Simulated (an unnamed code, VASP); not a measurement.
# Pt: VASP beside the unnamed code

The input INCAR:

```
PREC     = Accurate       # precision mode
ENCUT    = 520            # plane-wave cutoff, eV
EDIFF    = 1E-6           # SCF threshold, eV
ISMEAR   = 0              # smearing method
SIGMA    = 0.15           # smearing width, eV
LREAL    = False          # projectors in reciprocal space
LASPH    = True           # aspherical terms in the spheres
NELM     = 60             # most SCF steps
ALGO     = Fast           # electronic algorithm
ISIF     = 2              # what is computed and relaxed
LWAVE    = False          # write WAVECAR
LCHARG   = False          # write CHGCAR
GGA      = PS             # functional
NBANDS   = 39             # bands
```

Contents of KPOINTS:

```
regular mesh
0
Gamma
  14 14 5
```

Contents of POSCAR:

```
Pt
1.0
   -3.1208845721      0.0000000000      0.0000000000
    0.0000000000     -3.1208845721      0.0000000000
   -1.0402948574     -1.0402948574     10.3626537164
Pt
6
Direct
    0.4749078077      0.4749078077      0.0752765768
   -0.2760643095     -0.2760643095      0.8281929286
    0.3745189608      0.3745189608      0.3764431175
   -0.0752866157     -0.0752866157      0.2258598472
    0.2741301139      0.2741301139      0.6776096582
   -0.1756754626     -0.1756754626      0.5270263879
```

Input for the unnamed code:

```yaml
crystal:
  lattice:
    - [-3.1208845721, 0.0, 0.0]
    - [0.0, -3.1208845721, 0.0]
    - [-1.0402948574, -1.0402948574, 10.3626537164]
  atoms:
    - { symbol: Pt, position: [0.4749078077, 0.4749078077, 0.0752765768] }
    - { symbol: Pt, position: [-0.2760643095, -0.2760643095, 0.8281929286] }
    - { symbol: Pt, position: [0.3745189608, 0.3745189608, 0.3764431175] }
    - { symbol: Pt, position: [-0.0752866157, -0.0752866157, 0.2258598472] }
    - { symbol: Pt, position: [0.2741301139, 0.2741301139, 0.6776096582] }
    - { symbol: Pt, position: [-0.1756754626, -0.1756754626, 0.5270263879] }
basis:
  ecutwfc: 420
kpoints:
  mp_grid: { grid: [14, 14, 5] }
hamiltonian:
  xc: pbesol
  pseudopotentials: { kind: paw, paw: { folder: soft_1 } }
scf:
  occupations: { method: gaussian, width: 0.15 }
output:
  forces: true
  stress: true
  eigenvalues: true
  write_density: true
  write_potential: true
  elf: true
  volumetric_format: npy
```

Alike in both runs: task single point; functional PBEsol; k mesh 14 × 14 × 5; occupations gaussian, width 0.15 eV; no spin polarisation.

```csv
,VASP,unnamed code
version,VASP 6.6.1,unnamed code
potentials or method,"VASP PAW PBE potentials, release 64 (Pt)","scalar-relativistic, plane waves, PAW"
plane-wave cutoff (eV),520,420
valence electrons in the cell,60,108
```

The unnamed code gave:

* gap on the k mesh at the Fermi level (eV): none
* pressure (GPa): -8.1
* traceless stress, the component that is largest in VASP (GPa): -0.49
* rms of the force components (eV/Å): 0.265

Task: Which values does VASP return?

Result: gap on the k mesh at the Fermi level (eV): none; pressure (GPa): -8.5; traceless stress, the component that is largest in VASP (GPa): -0.46; rms of the force components (eV/Å): 0.261.

VASP's potentials were made for PBE, not for PBEsol, and the unnamed code warns of the same on its side. Atom by atom the forces differ by 0.005 eV/Å (rms over components). A gap of «none» marks a metal or a gap that the smearing closes. The functional is the same, so the differences come from potentials, cutoffs and numerics. VASP's potentials hold 60 valence electrons a cell and the unnamed code's 108, so a difference there can come from the potentials and not from the codes.

Spin-orbit coupling is off throughout.

Time and hardware:

|  | VASP | unnamed code |
| --- | --- | --- |
| wall time | not given | 130 s |
| run on | 1 core | 2 threads |
| processor | AMD EPYC 9R45 (Zen 5) | Arm Neoverse N1 |
| launch command | `mpirun -np 1 vasp_std > vasp.out` | `dft run input.yaml --threads 2 --pin off --max-ram 4096MiB --backend cpu --events-out ev --progress --plain --runs-dir out` |

Each run was timed once on a host shared with other jobs, which can slow it. A time includes anything else that the run computed. The unnamed code was a development build. These times show the scale of the cost.
